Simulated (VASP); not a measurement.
A run of VASP 6.6.1 is set up as follows.

File INCAR:

```
SYSTEM = InSb
PREC = Accurate ; ENCUT = 400
EDIFF = 1E-6 ; ISMEAR = 0
SIGMA = 0.05 ; LREAL = .FALSE.
LASPH = .TRUE. ; NELM = 120
ALGO = Normal ; ISIF = 2
LWAVE = .FALSE. ; LCHARG = .FALSE.
LDIPOL = .TRUE. ; IDIPOL = 3
DIPOL = 0.5 0.5 0.385 ; GGA = PE
IVDW = 12 ; NBANDS = 26
GGA_COMPAT = .FALSE. ; NELMDL = -8
```

File KPOINTS:

```
Automatic mesh
0
G
  6 6 1
  0 0 0
```

File POSCAR:

```
InSb
1.0
    4.6453223757      0.0000000000      0.0000000000
   -2.3226611879      4.0229671861      0.0000000000
    0.0000000000      0.0000000000     19.0491149520
In Sb
2 2
Direct
    0.3333333333      0.6666666667      0.2768925217
    0.6666666667      1.3333333333      0.5327866926
    0.6666666667      0.3333333333      0.2362314476
    1.0000000000      1.0000000000      0.4921256184
```

Potentials or basis: VASP PAW PBE potentials, release 64 (In_d, Sb).

Launch:

```bash
$ cat potpaw_PBE.64/In_d/POTCAR potpaw_PBE.64/Sb/POTCAR > POTCAR
$ mpirun -np 1 vasp_std > vasp.out
```

(1) Estimate the dispersion energy per atom.

(2) What does it give for the band gap on the k mesh?

(3) Estimate the largest force.

## Answers

(1) -0.187 eV.

(2) 0.22 eV.

(3) 0.132 eV/Å.

Caveat: the cell differs from its parent crystal (layers slid over each other); semilocal functionals underestimate gaps, and a narrow one can read as zero; spin-orbit coupling is left out, which moves the levels of the heavy elements.

Run time: the PBE+D3(BJ) single point behind this (4 atoms in its input) took 88 s (wall time) on one MPI rank of Intel Xeon 8481C. The host was shared, so the time is rough.
